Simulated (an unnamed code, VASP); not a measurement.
# Ca2Ge2N: VASP beside the unnamed code

```
Ca Ge N
1.0
     2.07828   -6.03877    0.00000
     2.07828    6.03877    0.00000
     0.00000    0.00000    4.16031
Ca Ge N
2 2 1
Direct
  0.36869 0.63131 0.00000
  0.63131 0.36869 0.00000
  0.16920 0.83080 0.50000
  0.83080 0.16920 0.50000
  0.00000 0.00000 0.50000
```

Change from the starting cell: species swapped into the Nd2CdCu2 type (Cmmm, No. 65).

Alike in both runs: functional PBE; k mesh 4 × 4 × 6; occupations gaussian, width 0.1 eV; no spin polarisation.

The unnamed code relaxed the structure, and its values are those at the end. VASP's run is a single point on that final structure, the one shown.

|  | VASP | unnamed code |
| --- | --- | --- |
| version | VASP 6.6.1 | unnamed code |
| potentials or method | VASP PAW PBE potentials, release 64 (Ca_sv, Ge_d, N) | scalar-relativistic, plane waves, PAW |
| plane-wave cutoff (eV) | 520 | 420 |
| valence electrons in the cell | 53 | 53 |

The unnamed code gave:

* gap on the k mesh at the Fermi level (eV): none
* pressure (GPa): 0.1
* rms of the force components (eV/Å): 0.003

Task: Estimate VASP's values.

Result: gap on the k mesh at the Fermi level (eV): none; pressure (GPa): 0.2; rms of the force components (eV/Å): 0.007.

A gap of «none» marks a metal or a gap that the smearing closes.

The k mesh is coarse, so the values compare programs but aren't converged.

Time and hardware:

|  | VASP | unnamed code |
| --- | --- | --- |
| wall time | not given | 68 s |
| run on | 1 core | 1 thread |
| processor | virtual AMD Turin | Intel Xeon Platinum 8375C (Ice Lake) |
| launch command | `mpirun -np 1 vasp_std > vasp.out` | `dft run input.yaml --threads 1 --pin off --max-ram 2560MiB --backend cpu --events-out ev --progress --plain --runs-dir out` |

Each time is that of a single run on a shared host, so it is rough. The unnamed code's time covers its whole relaxation, of 14 steps. The unnamed code was a development build. These times show the scale of the cost.
